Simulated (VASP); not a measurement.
The system is SrZr2O3.

```xyz
6
Lattice="4.4433 0.0000 0.0000 -2.2216 3.8480 0.0000 0.0000 0.0000 5.4890" Properties=species:S:1:pos:R:3 pbc="T T T"
Sr    0.0000    0.0000    2.7445
Zr    0.0000    2.5653    0.0000
Zr    2.2216    1.2827    0.0000
O     2.2216    0.0000    2.7445
O    -1.1108    1.9240    2.7445
O     1.1108    1.9240    2.7445
```

The cell was generated, and may not be a known phase.

| Property | Result |
| --- | --- |
| Program | VASP 6.6.1 |
| Task | relaxation of cell and atoms |
| Functional | PBE |
| Potentials or basis | VASP PAW PBE potentials, release 64 (Sr_sv, Zr_sv, O) |
| Cutoff | 600 eV |
| k mesh | 3 × 3 × 2 |
| Occupations | gaussian, width 0.15 eV |
| Spin | no spin polarisation |

At the start: pressure 17.8 GPa; volume 15.64 Å³/atom.

Problem. How do energy, volume and symmetry change on relaxing?

Solution. Over 9 steps the energy falls by 2797.2 meV/atom and the volume is 13.91 Å³/atom (-11.0 %); space group P6/mmm (No. 191, to 0.1 Å) before and after.

Step by step:
| step | energy change (eV) | largest force (eV/Å) | pressure (GPa) | volume (Å³) |
| --- | --- | --- | --- | --- |
| 1 | 0.0000 | 0.0000 | 17.79 | 93.85 |
| 2 | -7.4117 | 0.0000 | -18.01 | 115.18 |
| 3 | -9.1721 | 0.0000 | -24.86 | 122.19 |
| 4 | -14.8282 | 0.0000 | -25.02 | 104.28 |
| 5 | -15.1951 | 0.0000 | -22.98 | 100.96 |
| 6 | -16.7565 | 0.0000 | 1.29 | 82.95 |
| 7 | -16.7568 | 0.0000 | 0.82 | 83.17 |
| 8 | -16.7788 | 0.0000 | 0.23 | 83.36 |
| 9 | -16.7832 | 0.0000 | -0.14 | 83.48 |

Final structure:
```xyz
6
Lattice="5.5436 0.0000 0.0000 -2.7718 4.8009 0.0000 0.0000 0.0000 3.1368" Properties=species:S:1:pos:R:3 pbc="T T T"
Sr    0.0000    0.0000    1.5684
Zr    0.0000    3.2006    0.0000
Zr    2.7718    1.6003    0.0000
O     2.7718    0.0000    1.5684
O    -1.3859    2.4004    1.5684
O     1.3859    2.4004    1.5684
```

Caveat: the k points lie up to 1.00 Å⁻¹ apart in the final cell, too coarse for converged energies and pressures of a metal; a cell axis changed by over 15 % at a fixed basis, so the end point is rough.

Cost: the PBE cell relaxation behind this (6 atoms in its input) took 4.9 min of wall time on one MPI rank of Intel Xeon 8481C. Command: `mpirun -np 1 vasp_std > vasp.out`. The host was shared with other jobs, which can slow a run.
